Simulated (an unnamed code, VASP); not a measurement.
**Rb2Pt: VASP beside the unnamed code**

The input INCAR:

```
ALGO     = Normal         # electronic algorithm
EDIFF    = 1E-7           # SCF threshold, eV
EDIFFG   = -0.01          # ionic threshold
ENCUT    = 500            # plane-wave cutoff, eV
GGA      = PE             # functional
GGA_COMPAT= False        
IBRION   = 2              # ionic algorithm
ISIF     = 3              # what is computed and relaxed
ISMEAR   = 0              # smearing method
LASPH    = True           # aspherical terms in the spheres
LCHARG   = False          # write CHGCAR
LREAL    = False          # projectors in reciprocal space
LWAVE    = False          # write WAVECAR
NELM     = 120            # most SCF steps
NELMIN   = 4            
NSW      = 100            # ionic steps
PREC     = Accurate       # precision mode
SIGMA    = 0.02           # smearing width, eV
```

The input KPOINTS:

```
k-points
0
Gamma
  12 12 6
```

POSCAR

```
Rb2Pt
1.0
    5.2018355648      0.0000000000      0.0000000000
   -2.6009177824      4.5049217454      0.0000000000
    0.0000000000      0.0000000000      8.2604054147
Rb Pt
2 1
Direct
    0.6666666667      0.3333333333      0.8335392321
    0.3333333333      0.6666666667      0.1664607679
    0.0000000000      0.0000000000      0.0000000000
```

Input for the unnamed code:

```yaml
crystal:
  lattice:
    - [5.2018355648, 0.0, 0.0]
    - [-2.6009177824, 4.5049217454, 0.0]
    - [0.0, 0.0, 8.2604054147]
  atoms:
    - { symbol: Rb, position: [0.6666666667, 0.3333333333, 0.8335392321] }
    - { symbol: Rb, position: [0.3333333333, 0.6666666667, 0.1664607679] }
    - { symbol: Pt, position: [0.0, 0.0, 0.0] }
basis:
  ecutwfc: 420
kpoints:
  mp_grid: { grid: [12, 12, 6] }
hamiltonian:
  xc: pbe
scf:
  occupations: { method: gaussian, width: 0.02 }
output:
  forces: true
  stress: true
  eigenvalues: true
relax:
  adjacent_minimum: "off"
  f_tol: 0.01
  max_steps: 80
  cell: { stress_tol: 0.05 }
```

Alike in both runs: task relaxation of cell and atoms; functional PBE; k mesh 12 × 12 × 6; occupations gaussian, width 0.02 eV; no spin polarisation.

|  | VASP | unnamed code |
| --- | --- | --- |
| version | VASP 6.6.1 | unnamed code |
| potentials or method | VASP PAW PBE potentials, release 64 (Rb_sv, Pt_sv_GW), cutoff 500 eV | scalar-relativistic, plane waves, PAW |
| valence electrons in the cell | 36 | 36 |

```csv
,VASP,unnamed code,unnamed code less VASP
"gap on the k mesh at the Fermi level, each at its own relaxed structure (eV)",0.64,0.64,0.000
relaxed volume (Å³/atom),45.27,46.84,+1.569
relaxed length of the cell vector where the two differ most in proportion (Å),5.856,5.961,+0.1052
```

Spin-orbit coupling is off throughout. Noted on VASP's run: the volume moved by over 15 %.

Time and hardware:

- unnamed code: 6.0 min of wall time on 1 thread of an Arm Neoverse V1, started by `dft run input.yaml --threads 1 --pin off --max-ram 2048MiB --backend cpu --events-out ev --progress --plain --runs-dir out`.

Each run was timed once on a shared host, so it is rough. The unnamed code's time covers its whole relaxation, of 15 steps. The unnamed code was a development build. These times show the scale of the cost.
